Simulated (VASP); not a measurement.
# Ti3Ge4 (P1) in VASP: single point with PBE

Aim: the single point of Ti3Ge4 with PBE.

Everything below comes from runs of VASP 6.6.1. Logs are shortened: lines on timing, memory, paths and dates and some standing lists are left out, and cuts for length are marked.

## (1) The cell of the first run

The typed cell holds 7 atoms: a = 3.633 Å, b = 3.115 Å, c = 10.711 Å, α = 106.04°, β = 99.72°, γ = 90.04°.

## (2) Single point, PBE

The input, INCAR:

```
PREC = Accurate
ENCUT = 520
EDIFF = 1E-7
ISMEAR = 0
SIGMA = 0.2
LREAL = False
LASPH = True
NELM = 80
ALGO = Normal
ISIF = 2
LWAVE = False
LCHARG = False
GGA = PE
NBANDS = 55
```

The input, KPOINTS:

```
Automatic mesh
0
Gamma
  6 6 6
```

The input, POSCAR:

```
Ti3Ge4
1.0
    0.0015131698     -3.6334971143      0.0022810951
    3.1066264769      0.0030749063     -0.2314064233
   -2.2002823623      1.8146755927     10.3245602199
Ti Ge
3 4
Direct
    0.1431421154      0.0523409499      0.2855871937
    0.8569084061      0.9475066554      0.7144537090
   -0.0000366203     -0.0000164366      0.0000020028
    0.7126182507      0.6723380989      0.4247172695
    0.2874368801      0.3278807029      0.5752607811
    0.5706274511      0.5306987633      0.1409428213
    0.4293035169      0.4692512663      0.8590362228
```

Potentials or basis: VASP PAW PBE potentials, release 64 (Ti_sv, Ge_d).

Started as:

```
$ cat potpaw_PBE.64/Ti_sv/POTCAR potpaw_PBE.64/Ge_d/POTCAR > POTCAR
$ mpirun -np 1 vasp_std > vasp.out
```

OUTCAR:

```text
PREC = Accurate
   ENCUT = 520
   EDIFF = 1E-7
   ISMEAR = 0
   LREAL = False
   LASPH = True
   NELM = 80
   ISIF = 2
   GGA = PE

 ion  position               nearest neighbor table
   1  0.143  0.052  0.286-   6 2.62   6 2.62   4 2.76   4 2.76   4 2.80   4 2.80
   2  0.857  0.948  0.714-   7 2.62   7 2.62   5 2.76   5 2.76   5 2.80   5 2.80
   3  1.000  1.000  0.000-   6 2.62   7 2.62   6 2.62   7 2.62
   4  0.713  0.672  0.425-   1 2.76   1 2.76   1 2.80   1 2.80   5 2.82   5 2.82   5 2.86   5 2.86
                             6 2.90
   5  0.287  0.328  0.575-   2 2.76   2 2.76   2 2.80   2 2.80   4 2.82   4 2.82   4 2.86   4 2.86
                             7 2.90
   6  0.571  0.531  0.141-   3 2.62   3 2.62   1 2.62   1 2.62   4 2.90
   7  0.429  0.469  0.859-   3 2.62   3 2.62   2 2.62   2 2.62   5 2.90

  LATTYP: Found a triclinic cell.
 ALAT       =    10.2955053345
 B/A-ratio  =     0.3529208162
 C/A-ratio  =     0.3025819980
 COS(alpha) =     0.0006183891
 COS(beta)  =     0.0151417926
 COS(gamma) =     0.1759055080

  Lattice vectors:

 A1 = (  -0.9063441146,  -1.8177504990, -10.0931537966)
 A2 = (   0.0015131698,  -3.6334971143,   0.0022810951)
 A3 = (  -3.1066264769,  -0.0030749063,   0.2314064233)

Analysis of symmetry for initial positions (statically):
=====================================================================
 Subroutine PRICEL returns:
 Original cell was already a primitive cell.

 Routine SETGRP: Setting up the symmetry group for a
 triclinic supercell.

 Subroutine GETGRP returns: Found  1 space group operations
 (whereof  1 operations were pure point group operations)
 out of a pool of  2 trial point group operations.

The static configuration has the point symmetry C_1 .

Analysis of symmetry for dynamics (positions and initial velocities):
=====================================================================
 Subroutine PRICEL returns:
 Original cell was already a primitive cell.

 Routine SETGRP: Setting up the symmetry group for a
 triclinic supercell.

 Subroutine GETGRP returns: Found  1 space group operations
 (whereof  1 operations were pure point group operations)
 out of a pool of  2 trial point group operations.

The dynamic configuration has the point symmetry C_1 .

 Subroutine INISYM returns: Found  1 space group operations
 (whereof  1 operations are pure point group operations),
 and found     1 'primitive' translations

----------------------------------------------------------------------------------------

                                     Primitive cell

  volume of cell :     114.7063

  direct lattice vectors                    reciprocal lattice vectors
     0.001513170 -3.633497114  0.002281095     0.003937661 -0.275184420  0.049206398
     3.106626477  0.003074906 -0.231406423     0.327082227  0.000179954  0.069673350
    -2.200282362  1.814675593 10.324560220     0.007330089  0.000064832  0.098407157

  length of vectors
     3.633498145  3.115234575 10.711248000     0.279576895  0.334420680  0.098679800

  position of ions in fractional coordinates (direct lattice)
     0.143142115  0.052340950  0.285587194
     0.856908406  0.947506655  0.714453709
     0.999963380  0.999983563  0.000002003
     0.712618251  0.672338099  0.424717270
     0.287436880  0.327880703  0.575260781
     0.570627451  0.530698763  0.140942821
     0.429303517  0.469251266  0.859036223

  ion indices of the primitive-cell ions
   primitive index   ion index
                 1           1
                 2           2
                 3           3
                 4           4
                 5           5
                 6           6
                 7           7

----------------------------------------------------------------------------------------

 KPOINTS: Automatic mesh

Automatic generation of k-mesh.
 Grid dimensions read from file:
 generate k-points for:    6    6    6

 Generating k-lattice:

  Cartesian coordinates                     Fractional coordinates (reciprocal lattice)
     0.000656277 -0.045864070  0.008201066     0.166666667 -0.000000000  0.000000000
     0.054513705  0.000029992  0.011612225    -0.000000000  0.166666667  0.000000000
     0.001221682  0.000010805  0.016401193    -0.000000000  0.000000000  0.166666667

  Length of vectors
     0.046596149  0.055736780  0.016446633

  Shift w.r.t. Gamma in fractional coordinates (k-lattice)
     0.000000000  0.000000000  0.000000000

 Subroutine IBZKPT returns following result:
 ===========================================

 Found    112 irreducible k-points:

 Following reciprocal coordinates:
            Coordinates               Weight
  0.000000  0.000000  0.000000      1.000000
  0.166667 -0.000000  0.000000      2.000000
  0.333333 -0.000000  0.000000      2.000000
  0.500000 -0.000000  0.000000      1.000000
  0.000000  0.166667  0.000000      2.000000
  0.166667  0.166667  0.000000      2.000000
[... 16 lines left out ...]
  0.333333 -0.000000  0.166667      2.000000
  0.500000 -0.000000  0.166667      2.000000
 [... further k-points ...]
   k-points           NKPTS =    112   k-points in BZ     NKDIM =    112   number of bands    NBANDS=     55
   number of dos      NEDOS =    301   number of ions     NIONS =      7
   total plane-waves  NPLWV =  53760
   dimension x,y,z NGX =    28 NGY =   24 NGZ =   80
   dimension x,y,z NGXF=    56 NGYF=   48 NGZF=  160
   ions per type =               3   4
   NGX,Y,Z   is equivalent  to a cutoff of  12.81, 12.81, 12.42 a.u.
   NGXF,Y,Z  is equivalent  to a cutoff of  25.62, 25.62, 24.83 a.u.
 SYSTEM =  unknown system
   PREC   = accura    normal or accurate (medium, high low for compatibility)
   ISTART =      0    job   : 0-new  1-cont  2-samecut
   ICHARG =      2    charge: 1-file 2-atom 10-const
   ISPIN  =      1    spin polarized calculation?
   LNONCOLLINEAR =      F non collinear calculations
   LSORBIT =      F    spin-orbit coupling
   LASPH  =      T    aspherical Exc in radial PAW
   ENCUT  =  520.0 eV  38.22 Ry    6.18 a.u.   6.76  5.79 19.92*2*pi/ulx,y,z
   NELM   =     80;   NELMIN=  2; NELMDL= -5     # of ELM steps
   EDIFF  = 0.1E-06   stopping-criterion for ELM
   LREAL  =      F    real-space projection
   EDIFFG = 0.1E-05   stopping-criterion for IOM
   NSW    =      0    number of steps for IOM
   IBRION =     -1    ionic relax: 0-MD 1-quasi-New 2-CG
   NFREE  =      0    steps in history (QN), initial steepest desc. (CG)
   ISIF   =      2    stress and relaxation
   ISYM   =      2    0-nonsym 1-usesym 2-fastsym
   POTIM  = 0.5000    time-step for ionic-motion
   TEBEG  =    0.0;   TEEND  =   0.0 temperature during run
   PSTRESS=    0.0 pullay stress
   NELECT =      92.0000    total number of electrons
   NUPDOWN=      -1.0000    fix difference up-down
   EMIN   =  10.00;   EMAX   =-10.00  energy-range for DOS
   EFERMI =   0.00;   METHOD = LEGACY
   ISMEAR =     0;   SIGMA  =   0.20  broadening in eV -4-tet -1-fermi 0-gaus
   EFERMI_NEDOS =   21; number of points for ismear=-14 and -15
   IALGO  =     38    algorithm
   IMIX   =      4    mixing-type and parameters
     AMIX     =   0.40;   BMIX     =  1.00
     AMIX_MAG =   1.60;   BMIX_MAG =  1.00
  volume/ion in A,a.u.               =      16.39       110.58
  Fermi-wavevector in a.u.,A,eV,Ry     =   1.521044  2.874356 31.478079  2.313574
  Thomas-Fermi vector in A             =   2.629812
   LORBIT       =      0    0 simple, 1 ext, 2 COOP (PROOUT), +10 PAW based schemes
   GGA     = PE    functional components
   LHFCALC =     F    Hartree Fock is set to
   AEXX    =    0.0000 exact exchange contribution
   IVDW    =     0    specifies the selected vdW correction
   LEPSILON=     F    determine dielectric tensor
   LRPA    =     F    only Hartree local field effects (RPA)
 non-spin polarized calculation
 Gauss-broadening in eV      SIGMA  =   0.20
  energy-cutoff  :      520.00
  volume of cell :      114.71
 maximum number of plane-waves:      3132
   NGX = 13   NGY = 11   NGZ = 39

 number of electron      92.0000025 magnetization

 Free energy of the ion-electron system (eV)
  ---------------------------------------------------
  ext. energy  EPLUGINS =         0.00000000
  ---------------------------------------------------
  free energy    TOTEN  =       -44.10607293 eV

  energy without entropy =      -44.02614400  energy(sigma->0) =      -44.06610846

 E-fermi :   8.3905     XC(G=0): -11.9048

 val. band max:        8.3823084101   @ k =   0.3333   0.1667   0.1667
 cond. band min:       8.4035212947   @ k =  -0.3333   0.1667   0.1667
 fundamental gap:      0.0212128847
 Fermi energy:         8.3905023671

 k-point     1 :       0.0000    0.0000    0.0000
  band No.  band energies     occupation
      1     -48.4156      2.00000
      2     -48.3904      2.00000
      3     -48.3849      2.00000
      4     -24.7674      2.00000
      5     -24.7577      2.00000
      6     -24.7139      2.00000
[... 47 lines left out ...]
     54      10.8548      0.00000
     55      10.9278      0.00000

 k-point     2 :       0.1667   -0.0000    0.0000
  band No.  band energies     occupation
      1     -48.4149      2.00000
      2     -48.3897      2.00000
      3     -48.3842      2.00000
      4     -24.7705      2.00000
      5     -24.7653      2.00000
      6     -24.7258      2.00000
[... 47 lines left out ...]
     54      10.6950      0.00000
     55      11.3709      0.00000

 k-point     3 :       0.3333   -0.0000    0.0000
  band No.  band energies     occupation
      1     -48.4135      2.00000
      2     -48.3884      2.00000
      3     -48.3830      2.00000
      4     -24.7962      2.00000
      5     -24.7612      2.00000
      6     -24.7494      2.00000
[... 1152 lines left out ...]
 k-point    23 :       0.3333   -0.0000    0.1667
  band No.  band energies     occupation
      1     -48.4135      2.00000
      2     -48.3884      2.00000
      3     -48.3830      2.00000
      4     -24.7963      2.00000
      5     -24.7613      2.00000
      6     -24.7495      2.00000
[... 47 lines left out ...]
     54      10.5940      0.00000
     55      10.7342      0.00000

 k-point    24 :       0.5000   -0.0000    0.1667
  band No.  band energies     occupation
      1     -48.4128      2.00000
      2     -48.3878      2.00000
      3     -48.3823      2.00000
      4     -24.8091      2.00000
      5     -24.7615      2.00000
      6     -24.7588      2.00000
[... 47 lines left out ...]
     54      10.4161      0.00000
     55      11.1971      0.00000

 [... further k-points ...]

------------------------ aborting loop because EDIFF is reached ----------------------------------------

  FORCE on cell =-STRESS in cart. coord.  units (eV):
  Direction    XX          YY          ZZ          XY          YZ          ZX
  --------------------------------------------------------------------------------------
  -------------------------------------------------------------------------------------
  Total       -0.0231409      0.1262718      0.0921386     -0.0052430      0.0119002     -0.0624846
  in kB       -0.3232238      1.7637196      1.2869591     -0.0732326      0.1662178     -0.8727627
  external PRESSURE =       0.9091517 kB  Pullay stress =       0.0000000 kB

 VOLUME and BASIS-vectors are now :
 -----------------------------------------------------------------------------
  energy-cutoff  :      520.00
  volume of cell :      114.71
      direct lattice vectors                 reciprocal lattice vectors
     0.001513170 -3.633497114  0.002281095     0.003937661 -0.275184420  0.049206398
     3.106626477  0.003074906 -0.231406423     0.327082227  0.000179954  0.069673350
    -2.200282362  1.814675593 10.324560220     0.007330089  0.000064832  0.098407157

 POSITION                                       TOTAL-FORCE (eV/Angst)
 -----------------------------------------------------------------------------------
     -0.46555     -0.00170      2.93678         0.003672      0.001892      0.006871
      1.37285     -1.81416      7.15912        -0.001427     -0.000995     -0.009301
      3.10808     -3.63029     -0.22910        -0.000447     -0.000307      0.000259
      1.15528     -1.81650      4.23106         0.004406      0.001115     -0.006424
     -0.24670      0.00052      5.86410        -0.006547     -0.000763      0.007684
      1.33943     -1.81598      1.33367        -0.007651     -0.000608      0.011671
     -0.43168      0.00044      8.76156         0.007995     -0.000333     -0.010760
 -----------------------------------------------------------------------------------
    total drift:                                0.000020     -0.000022      0.000001

  FREE ENERGIE OF THE ION-ELECTRON SYSTEM (eV)
  ---------------------------------------------------
  free  energy   TOTEN  =       -44.1060729258 eV

  energy  without entropy=      -44.0261439989  energy(sigma->0) =      -44.06610846
```

Run time: 16 min. Hardware: 1 thread of Intel Xeon 6975P-C, shared host; peak memory 0.6 GiB.

What came out:

```yaml
Free_energy: -44.1061 eV
Pressure: 0.1 GPa
Largest_force: 0.014 eV/Å
Band_gap_on_the_k_mesh: zero (bands 46 and 47 overlap by 1.67 eV)
```

Forces in eV/Å, atoms in the order of the input:
```
Ti   0.004  0.002  0.007
Ti  -0.001 -0.001 -0.009
Ti   0.000  0.000  0.000
Ge   0.004  0.001 -0.006
Ge  -0.007 -0.001  0.008
Ge  -0.008 -0.001  0.012
Ge   0.008  0.000 -0.011
```

The gap in the log of VASP goes by the Fermi energy; the results here count the filled bands.